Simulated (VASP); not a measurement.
The system is HfTi2S4.

```
Hf Ti S
1.0
    -3.51340    3.51340    2.79756
     3.51340   -3.51340    2.79756
     3.51340    3.51340   -2.79756
Hf Ti S
1 2 4
Direct
  0.00000 0.00000 0.00000
  0.75000 0.25000 0.50000
  0.25000 0.75000 0.50000
  0.30582 0.30582 0.61163
  0.69418 0.69418 0.38837
  0.30582 0.69418 0.00000
  0.69418 0.30582 0.00000
```

The cell was generated, and may not be a known phase.

| Quantity | Value |
| --- | --- |
| Program | VASP 6.6.1 |
| Task | relaxation of cell and atoms |
| Functional | PBE |
| Potentials or basis | VASP PAW PBE potentials, release 64 (Hf_pv, Ti_sv, S) |
| Cutoff | 500 eV |
| k mesh | 3 × 3 × 3 |
| Occupations | gaussian, width 0.15 eV |
| Spin | collinear spin |
| Starting moments | [0.0, 1.0, 1.0, 0.0, 0.0, 0.0, 0.0] μB |

At the start: pressure -14.6 GPa; volume 19.73 Å³/atom.

How do energy, volume and symmetry change on relaxing?

Over 13 steps the energy falls by 576.9 meV/atom and the volume is 17.97 Å³/atom (-8.9 %); space group I4/mmm (No. 139, to 0.1 Å) before and after; moment 0.00 μB per cell.

Step by step:
```tsv
step	energy change (eV)	largest force (eV/Å)	pressure (GPa)	volume (Å³)
1	0.0000	1.8653	-14.61	138.13
2	-2.0874	1.7978	9.64	105.09
3	-2.1456	1.9035	4.62	108.72
4	-2.9547	1.0729	7.73	109.07
5	-2.1039	4.2738	26.81	109.31
6	-3.2361	0.5723	10.00	109.19
7	-3.3572	0.4831	15.11	109.29
8	-3.7538	0.9846	9.71	116.06
9	-3.8047	1.3912	7.17	120.48
10	-4.0136	0.4395	1.58	124.32
11	-4.0263	0.1688	-0.04	125.61
12	-4.0321	0.1382	-0.09	125.67
13	-4.0386	0.0560	-0.21	125.82
```

Final structure:
```
CELL_PARAMETERS angstrom
-3.19918 3.19918 3.07336
3.19918 -3.19918 3.07336
3.19918 3.19918 -3.07336
ATOMIC_POSITIONS crystal
Hf 0.00000 0.00000 0.00000
Ti 0.75000 0.25000 0.50000
Ti 0.25000 0.75000 0.50000
S 0.26777 0.26777 0.53555
S 0.73223 0.73223 0.46445
S 0.26777 0.73223 0.00000
S 0.73223 0.26777 0.00000
```

Caveat: the k points lie up to 0.47 Å⁻¹ apart in the final cell; the relaxation stopped at a loose force limit of 0.08 eV/Å, so its end isn't a converged minimum.

Time and hardware: the PBE cell relaxation behind this (7 atoms in its input) needed 15 min (wall time) on one MPI rank of virtual AMD Turin. Command: `mpirun -np 1 vasp_std > vasp.out`. The host was shared with other jobs, which can slow a run.
